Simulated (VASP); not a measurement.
# TiW2 (P6_3/mmc) in VASP: single point with PBE

Aim: the single point of TiW2 with PBE.

All numbers are computed with VASP 6.6.1; they aren't measurements. Logs are shortened: lines on timing, memory, paths and dates and some standing lists are left out, and cuts for length are marked.

### 1 The cell of the first run

Symmetry: P6_3/mmc, No. 194, hexagonal system. Conventional cell: a = 2.797 Å, b = 2.797 Å, c = 14.750 Å, α = 90.00°, β = 90.00°, γ = 120.00°. Ti (site symmetry -6m2) has 6 Ti at 2.80 Å and 6 W at 2.94 Å within 3.7 Å. W (site symmetry 3m) has 9 W at 2.80 to 2.94 Å and 3 Ti at 2.94 Å within 3.7 Å.

### 2 Single point, PBE, collinear spin

INCAR

```
ALGO = Normal
EDIFF = 1E-6
ENCUT = 500
GGA = PE
GGA_COMPAT = F
ISIF = 2
ISMEAR = 0
ISPIN = 2
LASPH = T
LCHARG = F
LMAXMIX = 4
LORBIT = 11
LREAL = F
LWAVE = F
MAGMOM = 1 1 0 0 0 0
NBANDS = 53
NELM = 200
PREC = Accurate
SIGMA = 0.1
```

KPOINTS

```
k-points
0
Gamma
  6 6 2
```

POSCAR

```
TiW2
1.0
    2.7966014064      0.0000000000      0.0000000000
   -1.3983007032      2.4219278622      0.0000000000
    0.0000000000      0.0000000000     14.7502615976
Ti W
2 4
Direct
    0.3333333333      0.6666666667      0.7500000000
    0.6666666667      0.3333333333      0.2500000000
    0.3333333333      0.6666666667      0.0830848490
    0.3333333333      0.6666666667      0.4169151510
    0.6666666667      0.3333333333      0.9169151510
    0.6666666667      0.3333333333      0.5830848490
```

Potentials or basis: VASP PAW PBE potentials, release 64 (Ti_sv, W_sv).

Launch:

```console
cat potpaw_PBE.64/Ti_sv/POTCAR potpaw_PBE.64/W_sv/POTCAR > POTCAR
mpirun -np 1 vasp_std > vasp.out
```

OUTCAR:

```text
EDIFF = 1E-6
   ENCUT = 500
   GGA = PE
   ISIF = 2
   ISMEAR = 0
   ISPIN = 2
   LASPH = T
   LORBIT = 11
   LREAL = F
   NELM = 200
   PREC = Accurate

 ion  position               nearest neighbor table
   1  0.333  0.667  0.750-   5 2.94   6 2.94   5 2.94   6 2.94   5 2.94   6 2.94
   2  0.667  0.333  0.250-   3 2.94   4 2.94   3 2.94   4 2.94   3 2.94   4 2.94
   3  0.333  0.667  0.083-   5 2.94   5 2.94   5 2.94   2 2.94   2 2.94   2 2.94
   4  0.333  0.667  0.417-   6 2.94   6 2.94   6 2.94   2 2.94   2 2.94   2 2.94
   5  0.667  0.333  0.917-   3 2.94   3 2.94   3 2.94   1 2.94   1 2.94   1 2.94
   6  0.667  0.333  0.583-   4 2.94   4 2.94   4 2.94   1 2.94   1 2.94   1 2.94

  LATTYP: Found a hexagonal cell.
 ALAT       =     2.7966014064
 C/A-ratio  =     5.2743524922

  Lattice vectors:

 A1 = (   2.7966014064,   0.0000000000,   0.0000000000)
 A2 = (  -1.3983007032,   2.4219278622,   0.0000000000)
 A3 = (   0.0000000000,   0.0000000000,  14.7502615976)

Analysis of symmetry for initial positions (statically):
=====================================================================
 Subroutine PRICEL returns:
 Original cell was already a primitive cell.

 Routine SETGRP: Setting up the symmetry group for a
 hexagonal supercell.

 Subroutine GETGRP returns: Found 24 space group operations
 (whereof 12 operations were pure point group operations)
 out of a pool of 24 trial point group operations.

The static configuration has the point symmetry D_3d.
 The point group associated with its full space group is D_6h.

Analysis of symmetry for dynamics (positions and initial velocities):
=====================================================================
 Subroutine PRICEL returns:
 Original cell was already a primitive cell.

 Routine SETGRP: Setting up the symmetry group for a
 hexagonal supercell.

 Subroutine GETGRP returns: Found 24 space group operations
 (whereof 12 operations were pure point group operations)
 out of a pool of 24 trial point group operations.

The dynamic configuration has the point symmetry D_3d.
 The point group associated with its full space group is D_6h.

Analysis of structural, dynamic, and magnetic symmetry:
=====================================================================
 Subroutine PRICEL returns:
 Original cell was already a primitive cell.

 Routine SETGRP: Setting up the symmetry group for a
 hexagonal supercell.

 Subroutine GETGRP returns: Found 24 space group operations
 (whereof 12 operations were pure point group operations)
 out of a pool of 24 trial point group operations.

The overall configuration has the point symmetry D_3d.
 The point group associated with its full space group is D_6h.

 Subroutine INISYM returns: Found 24 space group operations
 (whereof 12 operations are pure point group operations),
 and found     1 'primitive' translations

----------------------------------------------------------------------------------------

                                     Primitive cell

  volume of cell :      99.9060

  direct lattice vectors                    reciprocal lattice vectors
     2.796601406  0.000000000  0.000000000     0.357576878  0.206447107  0.000000000
    -1.398300703  2.421927862  0.000000000     0.000000000  0.412894214  0.000000000
     0.000000000  0.000000000 14.750261598     0.000000000  0.000000000  0.067795408

  length of vectors
     2.796601406  2.796601406 14.750261598     0.412894214  0.412894214  0.067795408

  position of ions in fractional coordinates (direct lattice)
     0.333333333  0.666666667  0.750000000
     0.666666667  0.333333333  0.250000000
     0.333333333  0.666666667  0.083084849
     0.333333333  0.666666667  0.416915151
     0.666666667  0.333333333  0.916915151
     0.666666667  0.333333333  0.583084849

  ion indices of the primitive-cell ions
   primitive index   ion index
                 1           1
                 2           2
                 3           3
                 4           4
                 5           5
                 6           6
[... 36 lines left out ...]
  0.000000  0.000000  0.500000      1.000000
  0.166667 -0.000000  0.500000      6.000000
  0.333333  0.000000  0.500000      6.000000
  0.500000  0.000000  0.500000      3.000000
  0.166667  0.166667  0.500000      6.000000
  0.333333  0.166667  0.500000     12.000000
  0.333333  0.333333  0.500000      2.000000
   k-points           NKPTS =     14   k-points in BZ     NKDIM =     14   number of bands    NBANDS=     53
   number of dos      NEDOS =    301   number of ions     NIONS =      6
   total plane-waves  NPLWV =  43200
   dimension x,y,z NGX =    20 NGY =   20 NGZ =  108
   dimension x,y,z NGXF=    40 NGYF=   40 NGZF=  216
   ions per type =               2   4
   NGX,Y,Z   is equivalent  to a cutoff of  11.89, 11.89, 12.17 a.u.
   NGXF,Y,Z  is equivalent  to a cutoff of  23.78, 23.78, 24.34 a.u.
 SYSTEM =  unknown system
   PREC   = accura    normal or accurate (medium, high low for compatibility)
   ISTART =      0    job   : 0-new  1-cont  2-samecut
   ICHARG =      2    charge: 1-file 2-atom 10-const
   ISPIN  =      2    spin polarized calculation?
   LNONCOLLINEAR =      F non collinear calculations
   LSORBIT =      F    spin-orbit coupling
   LASPH  =      T    aspherical Exc in radial PAW
   ENCUT  =  500.0 eV  36.75 Ry    6.06 a.u.   5.10  5.10 26.89*2*pi/ulx,y,z
   NELM   =    200;   NELMIN=  2; NELMDL= -5     # of ELM steps
   EDIFF  = 0.1E-05   stopping-criterion for ELM
   LREAL  =      F    real-space projection
   EDIFFG = 0.1E-04   stopping-criterion for IOM
   NSW    =      0    number of steps for IOM
   IBRION =     -1    ionic relax: 0-MD 1-quasi-New 2-CG
   NFREE  =      0    steps in history (QN), initial steepest desc. (CG)
   ISIF   =      2    stress and relaxation
   ISYM   =      2    0-nonsym 1-usesym 2-fastsym
   POTIM  = 0.5000    time-step for ionic-motion
   TEBEG  =    0.0;   TEEND  =   0.0 temperature during run
   PSTRESS=    0.0 pullay stress
   NELECT =      80.0000    total number of electrons
   NUPDOWN=      -1.0000    fix difference up-down
   EMIN   =  10.00;   EMAX   =-10.00  energy-range for DOS
   EFERMI =   0.00;   METHOD = LEGACY
   ISMEAR =     0;   SIGMA  =   0.10  broadening in eV -4-tet -1-fermi 0-gaus
   EFERMI_NEDOS =   21; number of points for ismear=-14 and -15
   IALGO  =     38    algorithm
   IMIX   =      4    mixing-type and parameters
     AMIX     =   0.40;   BMIX     =  1.00
     AMIX_MAG =   1.60;   BMIX_MAG =  1.00
  volume/ion in A,a.u.               =      16.65       112.37
  Fermi-wavevector in a.u.,A,eV,Ry     =   1.520224  2.872807 31.444177  2.311082
  Thomas-Fermi vector in A             =   2.629104
   LORBIT       =     11    0 simple, 1 ext, 2 COOP (PROOUT), +10 PAW based schemes
   GGA     = PE    functional components
   LHFCALC =     F    Hartree Fock is set to
   AEXX    =    0.0000 exact exchange contribution
   IVDW    =     0    specifies the selected vdW correction
   LEPSILON=     F    determine dielectric tensor
   LRPA    =     F    only Hartree local field effects (RPA)
 spin polarized calculation
 Gauss-broadening in eV      SIGMA  =   0.10
  energy-cutoff  :      500.00
  volume of cell :       99.91
 maximum number of plane-waves:      2548
   NGX = 11   NGY = 11   NGZ = 53

 number of electron      80.0000011 magnetization       0.5443931

 Free energy of the ion-electron system (eV)
  ---------------------------------------------------
  ext. energy  EPLUGINS =         0.00000000
  ---------------------------------------------------
  free energy    TOTEN  =       -65.18577941 eV

  energy without entropy =      -65.13975090  energy(sigma->0) =      -65.16276516

 E-fermi :   9.8258     XC(G=0): -12.8010

 val. band max:        9.8187937480   @ k =   0.3333   0.0000   0.0000
 cond. band min:       9.8264669329   @ k =   0.3333   0.1667   0.5000
 fundamental gap:      0.0076731849
 Fermi energy:         9.8258045055

 spin component 1

 k-point     1 :       0.0000    0.0000    0.0000
  band No.  band energies     occupation
      1     -63.9641      1.00000
      2     -63.9640      1.00000
      3     -63.9274      1.00000
      4     -63.9273      1.00000
      5     -46.8574      1.00000
      6     -46.8574      1.00000
[... 759 lines left out ...]
     51      13.2689      0.00000
     52      13.2689      0.00000
 Fermi energy:         9.8258045055

 spin component 2

 k-point     1 :       0.0000    0.0000    0.0000
  band No.  band energies     occupation
      1     -63.9584      1.00000
      2     -63.9584      1.00000
      3     -63.9217      1.00000
      4     -63.9217      1.00000
      5     -46.6980      1.00000
      6     -46.6980      1.00000
[... 759 lines left out ...]
     51      13.3299      0.00000
     52      13.3299      0.00000
 [bands above 52 left out]

------------------------ aborting loop because EDIFF is reached ----------------------------------------

  FORCE on cell =-STRESS in cart. coord.  units (eV):
  Direction    XX          YY          ZZ          XY          YZ          ZX
  --------------------------------------------------------------------------------------
  -------------------------------------------------------------------------------------
  Total       -0.0366884     -0.0366884     -0.1202246      0.0000000      0.0000000      0.0000000
  in kB       -0.5883666     -0.5883666     -1.9280236      0.0000000      0.0000000      0.0000000
  external PRESSURE =      -1.0349190 kB  Pullay stress =       0.0000000 kB

 VOLUME and BASIS-vectors are now :
 -----------------------------------------------------------------------------
  energy-cutoff  :      500.00
  volume of cell :       99.91
      direct lattice vectors                 reciprocal lattice vectors
     2.796601406  0.000000000  0.000000000     0.357576878  0.206447107  0.000000000
    -1.398300703  2.421927862  0.000000000     0.000000000  0.412894214  0.000000000
     0.000000000  0.000000000 14.750261598     0.000000000  0.000000000  0.067795408

 POSITION                                       TOTAL-FORCE (eV/Angst)
 -----------------------------------------------------------------------------------
     -0.00000      1.61462     11.06270         0.000000     -0.000000      0.000000
      1.39830      0.80731      3.68757        -0.000000      0.000000      0.000000
     -0.00000      1.61462      1.22552         0.000000     -0.000000      0.011574
     -0.00000      1.61462      6.14961        -0.000000     -0.000000     -0.011574
      1.39830      0.80731     13.52474         0.000000     -0.000000     -0.011574
      1.39830      0.80731      8.60065         0.000000     -0.000000      0.011574
 -----------------------------------------------------------------------------------
    total drift:                               -0.000000      0.000000     -0.000000

  FREE ENERGIE OF THE ION-ELECTRON SYSTEM (eV)
  ---------------------------------------------------
  free  energy   TOTEN  =       -65.1857794087 eV

  energy  without entropy=      -65.1397509042  energy(sigma->0) =      -65.16276516

 total charge

# of ion       s       p       d       tot
------------------------------------------
    1        2.245   6.147   1.926  10.317
    2        2.245   6.147   1.926  10.317
    3        2.409   6.290   3.306  12.005
    4        2.409   6.290   3.306  12.005
    5        2.409   6.290   3.306  12.005
    6        2.409   6.290   3.306  12.005
--------------------------------------------------
tot         14.128  37.453  17.075  68.655

 magnetization (x)

# of ion       s       p       d       tot
------------------------------------------
    1        0.003   0.009   0.165   0.177
    2        0.003   0.009   0.165   0.177
    3        0.000   0.002   0.011   0.013
    4        0.000   0.002   0.011   0.013
    5        0.000   0.002   0.011   0.013
    6        0.000   0.002   0.011   0.013
--------------------------------------------------
tot          0.006   0.027   0.373   0.406
```

It took 3 min on 1 thread of Oxide Virtual Turin-like, shared host; peak memory 0.25 GiB.

What came out:

- Free energy: -65.1858 eV
- Pressure: -0.1 GPa
- Largest force: 0.012 eV/Å
- Net moment: 0.54 μB per cell
- Site moments: Ti +0.18; W +0.01 μB
- Valence electrons inside the program's atomic spheres: Ti 10.32; W 12.01

Forces on the atoms (eV/Å):
```
Ti   0.000  0.000  0.000
Ti   0.000  0.000  0.000
W    0.000  0.000  0.012
W    0.000  0.000 -0.012
W    0.000  0.000 -0.012
W    0.000  0.000  0.012
```

Levels at points of the mesh, in eV from the Fermi level:
Spin up:
```
           k point  band 38  band 39  band 40  band 41  band 42  band 43  band 44  band 45
(0.00, 0.00, 0.00)    -0.36    -0.22    -0.14    -0.14    -0.13    -0.13    -0.13     0.91
(0.50, 0.00, 0.00)     0.18     0.26     0.26     0.61     0.74     1.31     1.66     1.80
(0.00, 0.00, 0.50)    -0.40    -0.23    -0.23    -0.13    -0.13    -0.13    -0.13     0.92
(0.50, 0.00, 0.50)     0.19     0.33     0.33     0.76     0.76     1.37     1.37     1.88
```
Spin down:
| k point | band 38 | band 39 | band 40 | band 41 | band 42 | band 43 |
| --- | --- | --- | --- | --- | --- | --- |
| (0.00, 0.00, 0.00) | -0.35 | -0.12 | -0.12 | -0.12 | -0.12 | -0.09 |
| (0.50, 0.00, 0.00) | 0.21 | 0.29 | 0.37 | 0.63 | 0.86 | 1.39 |
| (0.00, 0.00, 0.50) | -0.39 | -0.12 | -0.12 | -0.12 | -0.12 | -0.10 |
| (0.50, 0.00, 0.50) | 0.29 | 0.37 | 0.37 | 0.83 | 0.83 | 1.45 |

Caveat: the k points lie up to 0.43 Å⁻¹ apart; a moment this small can come from the mesh or the smearing; spin-orbit coupling is left out, which moves the levels of the heavy elements.
